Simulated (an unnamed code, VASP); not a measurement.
## BN in VASP and in the unnamed code

The input INCAR:

```
SYSTEM = BN
PREC = Accurate
ENCUT = 520
EDIFF = 1E-7
ISMEAR = 0
SIGMA = 0.05
LREAL = .FALSE.
LASPH = .TRUE.
NELM = 80
ALGO = Normal
ISIF = 2
LWAVE = .FALSE.
LCHARG = .TRUE.
GGA = PS
LELF = .TRUE.
LVHAR = .TRUE.
NBANDS = 26
```

Contents of KPOINTS:

```
regular mesh
0
G
  6 6 10
  0 0 0
```

Contents of POSCAR:

```
BN
1.0
    4.4312000000      0.0000000000      0.0000000000
    0.0000000000      4.4312000000      0.0000000000
    0.0000000000      0.0000000000      2.3096000000
B N
4 4
Direct
    0.1741337327      0.8258662673      0.5000000000
    0.3258662673      0.3258662673      0.0000000000
    0.6741337327      0.6741337327      0.0000000000
    0.8258662673      0.1741337327      0.5000000000
    0.8123909516      0.8123909516      0.5000000000
    0.3123909516      0.6876090484      0.0000000000
    0.6876090484      0.3123909516      0.0000000000
    0.1876090484      0.1876090484      0.5000000000
```

Input for the unnamed code:

```yaml
crystal:
  lattice:
    - [4.4312, 0.0, 0.0]
    - [0.0, 4.4312, 0.0]
    - [0.0, 0.0, 2.3096]
  atoms:
    - { symbol: B, position: [0.1741337327, 0.8258662673, 0.5] }
    - { symbol: B, position: [0.3258662673, 0.3258662673, 0.0] }
    - { symbol: B, position: [0.6741337327, 0.6741337327, 0.0] }
    - { symbol: B, position: [0.8258662673, 0.1741337327, 0.5] }
    - { symbol: "N", position: [0.8123909516, 0.8123909516, 0.5] }
    - { symbol: "N", position: [0.3123909516, 0.6876090484, 0.0] }
    - { symbol: "N", position: [0.6876090484, 0.3123909516, 0.0] }
    - { symbol: "N", position: [0.1876090484, 0.1876090484, 0.5] }
basis:
  ecutwfc: 520.0
kpoints:
  mp_grid: { grid: [6, 6, 10] }
hamiltonian:
  xc: pbesol
  pseudopotentials: { kind: paw, paw: { folder: soft_1 } }
scf:
  occupations: { method: gaussian, width: 0.05 }
output:
  forces: true
  stress: true
  eigenvalues: true
```

Alike in both runs: task single point; functional PBEsol; k mesh 6 × 6 × 10; occupations gaussian, width 0.05 eV; no spin polarisation.

|  | VASP | unnamed code |
| --- | --- | --- |
| version | VASP 6.6.1 | unnamed code |
| potentials or method | VASP PAW PBE potentials, release 64 (B, N) | scalar-relativistic, plane waves, PAW |
| plane-wave cutoff (eV) | 520 | 520 |
| valence electrons in the cell | 32 | 32 |

The unnamed code gave:

- gap on the k mesh at the Fermi level (eV): 4.20
- least direct gap on the mesh (eV): 5.76
- rms of the force components (eV/Å): 0.602

Q: Which values does VASP return?

A: gap on the k mesh at the Fermi level (eV): 4.19; least direct gap on the mesh (eV): 5.75; rms of the force components (eV/Å): 0.620.

VASP's potentials were made for PBE, not for PBEsol, and the unnamed code warns of the same on its side. Atom by atom the forces differ by 0.019 eV/Å (rms over components).

Run times:

|  | VASP | unnamed code |
| --- | --- | --- |
| wall time | not given | 6.4 s |
| run on | 1 core | 2 threads |
| processor | Intel Xeon Platinum 8375C (Ice Lake) | Arm Neoverse N1 |
| launch command | `mpirun -np 1 vasp_std > vasp.out` | `dft run input.yaml --threads 2 --pin off --max-ram 4096MiB --backend cpu --events-out ev --progress --plain --runs-dir out` |

Each time is that of a single run on a host shared with other jobs, which can slow it. A time includes anything else that the run computed. The unnamed code was a development build. These times show the scale of the cost.
